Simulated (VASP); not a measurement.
## Ho2O: relaxation of cell and atoms with PBE

The system is Ho2O.

```xyz
3
Lattice="3.5404 0.0000 0.0000 -1.7702 3.0660 0.0000 0.0000 0.0000 5.9475" Properties=species:S:1:pos:R:3 pbc="T T T"
Ho    0.0000    2.0440    4.4222
Ho    0.0000    2.0440    1.5253
O     0.0000    0.0000    0.0000
```

The cell was built from a structure type or drawn by symmetry, and may not be a known phase.

```json
{
  "Program": "VASP 6.6.1",
  "Task": "relaxation of cell and atoms",
  "Functional": "PBE",
  "Potentials or basis": "VASP PAW PBE potentials, release 64 (Ho_3, O), 4f in core",
  "Cutoff": "600 eV",
  "k mesh": "6 × 6 × 4",
  "Occupations": "gaussian, width 0.2 eV",
  "Spin": "no spin polarisation",
  "Dipole correction": "no",
  "Mended": "yes",
  "Further INCAR settings": "ALGO = Normal; EDIFF = 1e-07; IBRION = 2; EDIFFG = -0.08; NSW = 36; ISIF = 3"
}
```

```json
{"Relaxed volume": "19.94 Å³/atom", "Relaxed cell": "a = 3.324 Å, b = 3.324 Å, c = 6.252 Å, α = 90.00°, β = 90.00°, γ = 120.00°", "Space group after relaxing (to 0.1 Å)": "P-6m2 (No. 187)", "Energy gained by relaxing": "116.5 meV/atom", "Ionic steps": "6", "Pressure after relaxing": "-0.3 GPa", "Largest force after relaxing": "0.045 eV/Å", "Band gap on the k mesh": "zero (bands 12 and 13 overlap by 0.46 eV)"}
```

Forces in eV/Å, atoms in the order of the input:
```
Ho   0.000  0.000  0.045
Ho   0.000  0.000 -0.045
O    0.000  0.000  0.000
```

Stress tensor (GPa, compression positive):
```
-0.35  0.00  0.00
 0.00 -0.35  0.00
 0.00  0.00 -0.12
```

The path:
```
step  energy change (eV)  largest force (eV/Å)  pressure (GPa)  volume (Å³)
   1              0.0000                1.1412           -5.65        64.56
   2             -0.2985                0.5170            3.41        57.60
   3             -0.3027                0.3597            2.19        58.26
   4             -0.3482                0.0273            0.55        59.29
   5             -0.3488                0.0143            0.68        59.17
   6             -0.3495                0.0446           -0.27        59.83
```

Final structure:
```xyz
3
Lattice="3.3242 0.0000 0.0000 -1.6621 2.8789 0.0000 0.0000 0.0000 6.2523" Properties=species:S:1:pos:R:3 pbc="T T T"
Ho    0.0000    1.9193    4.6939
Ho    0.0000    1.9193    1.5584
O    -1.6621    2.8789    6.2523
```

Levels at points of the mesh, in eV from the Fermi level:
```tsv
k point	band 9	band 10	band 11	band 12	band 13	band 14	band 15	band 16
(0.00, 0.00, 0.00)	-4.79	-4.79	-3.82	-1.00	0.23	2.32	2.32	2.39
(0.50, 0.00, 0.00)	-5.61	-5.03	-1.23	-0.87	0.06	0.41	3.75	3.94
(0.00, 0.00, 0.50)	-4.77	-4.77	-2.11	-2.03	1.03	1.88	2.02	2.02
(0.50, 0.00, 0.50)	-5.70	-4.99	-1.13	-0.58	-0.33	2.00	2.83	3.49
```

Run time: 110 s on 1 thread of Intel(R) Xeon(R) Platinum 8488C (Sapphire Rapids), with other jobs on the host, peak memory 0.21 GiB.

Caveat: spin-orbit coupling is left out, which moves the levels of the heavy elements; the 4f electrons are frozen in the core, so they carry no moment and show no levels; the run has no spin polarisation; the relaxation stopped at a loose force limit of 0.08 eV/Å, so its end isn't a converged minimum. Spin polarisation is off, so any magnetic state and its effect on volume and gap are missing.
